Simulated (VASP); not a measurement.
Runs of VASP 6.6.1 on Fe. The structure is that of space group Im-3m (No. 229), or close to it. The cells are those of the table. 

```tsv
cell	k mesh	gap on the mesh (eV)	pressure (GPa)
a = 2.341 Å, angles 109.5°, 1 atom	55 × 55 × 55	none	18.2
a = 2.437 Å, angles 109.5°, 1 atom	28 × 28 × 28	none	-14.0
a = 2.421 Å, angles 109.5°, 1 atom	28 × 28 × 28	none	(a)
a = 2.357 Å, angles 109.5°, 1 atom	55 × 55 × 55	none	11.2
```

Alike in all rows: task single point; level PBE; potentials or basis VASP PAW PBE potentials, release 64 (Fe); no spin polarisation; cutoff (eV) 520; smearing fermi-dirac 0.0612256 eV.

Fill in the values left out.

(a) -10.0.

Caveats: the run has no spin polarisation; the cell stands under pressure (at least some runs); the cell stands under tension (at least some runs).

A gap of «none» marks levels without a gap at the run's occupations.

Timing: 4 timed runs behind this (PBE single point) took 28 s to 3.6 min of wall time each, on one MPI rank of Intel Xeon 6975P-C (Granite Rapids). Launch command: `mpirun -np 1 vasp_std > vasp.out`. The hosts were shared, so the times are rough.
